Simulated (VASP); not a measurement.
Here is a VASP 6.6.1 calculation.

INCAR

```
PREC     = Accurate       # precision mode
ENCUT    = 520            # plane-wave cutoff, eV
EDIFF    = 1E-6           # SCF threshold, eV
ISMEAR   = -1             # smearing method
SIGMA    = 0.05           # smearing width, eV
LREAL    = False          # projectors in reciprocal space
LASPH    = True           # aspherical terms in the spheres
NELM     = 60             # most SCF steps
ALGO     = Normal         # electronic algorithm
ISIF     = 2              # what is computed and relaxed
LWAVE    = False          # write WAVECAR
LCHARG   = False          # write CHGCAR
GGA      = PS             # functional
NBANDS   = 17             # bands
```

KPOINTS

```
Automatic mesh
0
Gamma
  12 12 7
```

File POSCAR:

```
Ni
1.0
    2.4480228978      0.0000000000      0.0000000000
   -1.2240114489      2.1200500186      0.0000000000
    0.0000000000      0.0000000000      4.0728075700
Ni
2
Direct
    0.6666666667      0.3333333333      0.7500000000
    0.3333333333      0.6666666667      0.2500000000
```

Potentials or basis: VASP PAW PBE potentials, release 64 (Ni).

Command:

```sh
$ cat potpaw_PBE.64/Ni/POTCAR > POTCAR
$ mpirun -np 1 vasp_std > vasp.out
```

(1) Predict the pressure.

(2) What does it give for the band gap on the k mesh?

## Answers

(1) -4.2 GPa.

(2) zero (band 10 reaches 9.56 eV, above the bottom of band 11 at 9.07 eV).

Caveat: the PAW data sets were made with another functional, which shifts forces and pressure a little; the run has no spin polarisation.

Run time: the PBEsol single point behind this (2 atoms in its input) took 9.6 s on one MPI rank of Intel Xeon 6975P-C (Granite Rapids). The host was shared, so the time is rough.
